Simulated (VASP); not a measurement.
Write the native input for VASP 6.6.1 that does the following.

* Task: single point
* Functional: PBE
* Potentials or basis: VASP PAW PBE potentials, release 64 (Sr_sv, V_sv, O)
* Cutoff: 520 eV
* k mesh: 8 × 8 × 8
* Occupations: gaussian, width 0.05 eV
* Spin: no spin polarisation
* Dipole correction: no
* Further INCAR settings: ALGO = Normal; EDIFF = 1e-06; NBANDS = 28

The structure of SrVO3 lies in POSCAR:

```
SrVO3
1.0
    3.8833959243      0.0000000000      0.0000000000
    0.0000000000      3.8833959243      0.0000000000
    0.0000000000      0.0000000000      3.8833959243
Sr V O
1 1 3
Direct
    0.5000000000      0.5000000000      0.5000000000
    0.0000000000      0.0000000000      0.0000000000
    0.5000000000      0.0000000000      0.0000000000
    0.0000000000      0.5000000000      0.0000000000
    0.0000000000      0.0000000000      0.5000000000
```

One way to write it, as run:

INCAR

```
SYSTEM = SrVO3
PREC     = Accurate       ! precision mode
ENCUT    = 520            ! plane-wave cutoff, eV
EDIFF    = 1E-6           ! SCF threshold, eV
ISMEAR   = 0              ! smearing method
SIGMA    = 0.05           ! smearing width, eV
LREAL    = .False.        ! projectors in reciprocal space
LASPH    = .True.         ! aspherical terms in the spheres
NELM     = 60             ! most SCF steps
ALGO     = Normal         ! electronic algorithm
ISIF     = 2              ! what is computed and relaxed
LWAVE    = .False.        ! write WAVECAR
LCHARG   = .False.        ! write CHGCAR
GGA      = PE             ! functional
NBANDS   = 28             ! bands
```

KPOINTS

```
regular mesh
0
Gamma
  8 8 8
  0 0 0
```

Potentials or basis: VASP PAW PBE potentials, release 64 (Sr_sv, V_sv, O).

Command:

```sh
$ cat potpaw_PBE.64/Sr_sv/POTCAR potpaw_PBE.64/V_sv/POTCAR potpaw_PBE.64/O/POTCAR > POTCAR
$ mpirun -np 1 vasp_std > vasp.out
```

It gave:

```yaml
Pressure: -2.6 GPa
Band_gap_on_the_k_mesh: zero (an odd number of electrons rules out a gap without spin polarisation)
```

Caveat: an odd number of electrons without spin polarisation forces a metal; a magnetic or distorted state may lie lower; the run has no spin polarisation; semilocal functionals often make such compounds metallic where correlation or magnetic order opens a gap, which also shifts bond lengths.

Run time: 52 s on 1 thread of Intel(R) Xeon(R) Platinum 8488C (Sapphire Rapids), on a shared host, peak memory 0.2 GiB.
